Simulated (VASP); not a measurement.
Wanted: the native input for a VASP 6.6.1 run.

```
Task                   : electric field gradients
Functional             : PBE
Potentials or basis    : VASP PAW PBE potentials, release 64 (Au)
Cutoff                 : 400 eV
k mesh                 : 14 × 14 × 8
Occupations            : fermi-dirac, width 0.03 eV
Spin                   : no spin polarisation
Dipole correction      : no
Further INCAR settings : ALGO = Normal; EDIFF = 1e-08; NBANDS = 18
```

The structure of Au lies in POSCAR:

```
Au
1.0
    2.8999984104      0.0000000000      0.0000000000
   -1.4499992052      2.5114722944      0.0000000000
    0.0000000000      0.0000000000      4.7824000000
Au
2
Direct
    0.3333333333      0.6666666667      0.7500000000
    0.6666666667      0.3333333333      0.2500000000
```

This isn't the form of Au at room conditions, which is fcc.

This cell differs from its parent crystal: zz strain of -2 %.

One way to write it, as run:

INCAR

```
ALGO = Normal
EDIFF = 1E-8
ENCUT = 400
GGA = PE
GGA_COMPAT = False
ISIF = 2
ISMEAR = -1
LASPH = True
LCHARG = False
LEFG = True
LREAL = False
LWAVE = False
NBANDS = 18
NELM = 120
PREC = Accurate
SIGMA = 0.03
```

KPOINTS

```
k-points
0
Gamma
  14 14 8
```

Potentials or basis: VASP PAW PBE potentials, release 64 (Au).

Command:

```sh
$ cat potpaw_PBE.64/Au/POTCAR > POTCAR
$ mpirun -np 1 vasp_std > vasp.out
```

It gave:

```
Pressure                                : 4.9 GPa
Band gap on the k mesh                  : zero (bands 11 and 12 overlap by 6.41 eV)
Largest electric field gradient by atom : Au +6.8 V/Å²
```

Caveat: the cell differs from its parent crystal (zz strain of -2 %); the cell stands under pressure; without QUAD_EFG the Cq values of the log hold for a quadrupole moment of 1 mb, not for the nuclei; spin-orbit coupling is left out, which moves the levels of the heavy elements.

Wall time 36 s on 1 thread of Intel Xeon 8259CL, with other jobs on the host, peak memory 0.16 GiB.
